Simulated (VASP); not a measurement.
Write the native input for VASP 6.6.1 that does the following.

| Item | Value |
| --- | --- |
| Task | single point |
| Functional | LDA |
| Potentials or basis | VASP PAW LDA potentials, release 64 (Mo_sv, Se) |
| Cutoff | 400 eV |
| k mesh | 12 × 12 × 1 |
| Occupations | gaussian, width 0.01 eV |
| Spin | no spin polarisation |
| Dipole correction | yes |
| Further INCAR settings | ALGO = Normal; EDIFF = 1e-06; NBANDS = 35; NELMDL = -8 |

The structure of MoSe2 lies in POSCAR:

```
MoSe2
1.0
    3.3043263688      0.0000000000      0.0000000000
   -1.6521631844      2.8616305778      0.0000000000
    0.0000000000      0.0000000000     44.2954452752
Mo Se
2 4
Direct
    0.3333333333      0.6666666667      0.2420160535
    0.6666666667      0.3333333333      0.3901031142
    0.6666666667      0.3333333333      0.2794492948
    0.6666666667      0.3333333333      0.2046204590
    0.3333333333      0.6666666667      0.4274987087
    0.3333333333      0.6666666667      0.3526698729
```

One way to write it, as run:

INCAR

```
SYSTEM = MoSe2
PREC     = Accurate       ! precision mode
ENCUT    = 400            ! plane-wave cutoff, eV
EDIFF    = 1E-6           ! SCF threshold, eV
ISMEAR   = 0              ! smearing method
SIGMA    = 0.01           ! smearing width, eV
LREAL    = .FALSE.        ! projectors in reciprocal space
LASPH    = .TRUE.         ! aspherical terms in the spheres
NELM     = 120            ! most SCF steps
ALGO     = Normal         ! electronic algorithm
ISIF     = 2              ! what is computed and relaxed
LWAVE    = .FALSE.        ! write WAVECAR
LCHARG   = .FALSE.        ! write CHGCAR
LDIPOL   = .TRUE.       
IDIPOL   = 3            
DIPOL    = 0.5 0.5 0.316
NBANDS   = 35             ! bands
GGA_COMPAT= .FALSE.      
NELMDL   = -8
```

KPOINTS

```
regular mesh
0
G
  12 12 1
  0 0 0
```

Potentials or basis: VASP PAW LDA potentials, release 64 (Mo_sv, Se).

Command:

```console
$ cat potpaw_LDA.64/Mo_sv/POTCAR potpaw_LDA.64/Se/POTCAR > POTCAR
$ mpirun -np 1 vasp_std > vasp.out
```

It gave:

```yaml
Largest_force: 0.306 eV/Å
Band_gap_on_the_k_mesh: 1.20 eV (least direct gap 1.44 eV)
```

Run time: 11 min on 1 thread of Oxide Virtual Turin-like Processor, on a shared host, peak memory 0.36 GiB.
